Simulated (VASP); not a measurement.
Set up this calculation in VASP 6.6.1, as the native input.

```yaml
Task: single point
Functional: PBE
Potentials_or_basis: VASP PAW PBE potentials, release 64 (Zr_sv, B)
Cutoff: 520 eV
k_mesh: 18 × 18 × 12
Occupations: gaussian, width 0.1 eV
Spin: non-collinear spin, zero start, spin-orbit coupling
Starting_moments: "[[0.0, 0.0, 0.0], [0.0, 0.0, 0.0], [0.0, 0.0, 0.0]] μB"
Dipole_correction: no
k_mesh_for_the_DOS: 27 × 27 × 18
Occupations_for_the_DOS: tetrahedron
Further_INCAR_settings: ALGO = Fast; EDIFF = 1e-06; NBANDS = 31
```

ZrB2:

```xyz
3
Lattice="3.1713 0.0000 0.0000 -1.5857 2.7465 0.0000 0.0000 0.0000 3.5420" Properties=species:S:1:pos:R:3 pbc="T T T"
Zr    0.0000    0.0000    0.0000
B     0.0000    1.8310    1.7710
B     1.5857    0.9155    1.7710
```

One way to write it, as run:

POSCAR

```
ZrB2
1.0
    3.1713308744      0.0000000000      0.0000000000
   -1.5856654372      2.7464531010      0.0000000000
    0.0000000000      0.0000000000      3.5419829898
Zr B
1 2
Direct
    0.0000000000      0.0000000000      0.0000000000
    0.3333333333      0.6666666667      0.5000000000
    0.6666666667      0.3333333333      0.5000000000
```

INCAR.step1

```
ALGO = Fast
EDIFF = 1E-6
ENCUT = 520
GGA = PE
GGA_COMPAT = False
ISIF = 2
ISMEAR = 0
KPAR = 4
LASPH = True
LCHARG = True
LMAXMIX = 4
LORBMOM = True
LREAL = False
LSORBIT = True
LWAVE = False
MAGMOM = 0 0 0 0 0 0 0 0 0
NBANDS = 31
NELM = 150
PREC = Accurate
SIGMA = 0.1
```

KPOINTS.step1

```
k-points
0
Gamma
  18 18 12
```

INCAR.step2

```
ALGO = Fast
EDIFF = 1E-6
ENCUT = 520
GGA = PE
GGA_COMPAT = False
ICHARG = 11
ISIF = 2
ISMEAR = -5
KPAR = 4
LASPH = True
LCHARG = False
LMAXMIX = 4
LORBIT = 11
LORBMOM = True
LREAL = False
LSORBIT = True
LWAVE = False
MAGMOM = 0 0 0 0 0 0 0 0 0
NBANDS = 31
NEDOS = 1001
NELM = 150
PREC = Accurate
SIGMA = 0.1
```

KPOINTS.step2

```
k-points
0
Gamma
  27 27 18
```

Potentials or basis: VASP PAW PBE potentials, release 64 (Zr_sv, B).

Command:

```console
$ cat potpaw_PBE.64/Zr_sv/POTCAR potpaw_PBE.64/B/POTCAR > POTCAR
$ cp INCAR.step1 INCAR
$ cp KPOINTS.step1 KPOINTS
$ mpirun -np 4 vasp_ncl > vasp.out
$ cp INCAR.step2 INCAR
$ cp KPOINTS.step2 KPOINTS
$ mpirun -np 4 vasp_ncl > vasp.out
```

It gave:

```json
{"Net moment": "0.00 μB per cell", "Valence electrons inside the program's atomic spheres": "Zr 9.96; B 1.90"}
```

Run time: 8.4 min on 4 MPI ranks on Oxide Virtual Turin-like Processor (shared host), peak memory 0.97 GiB a rank.
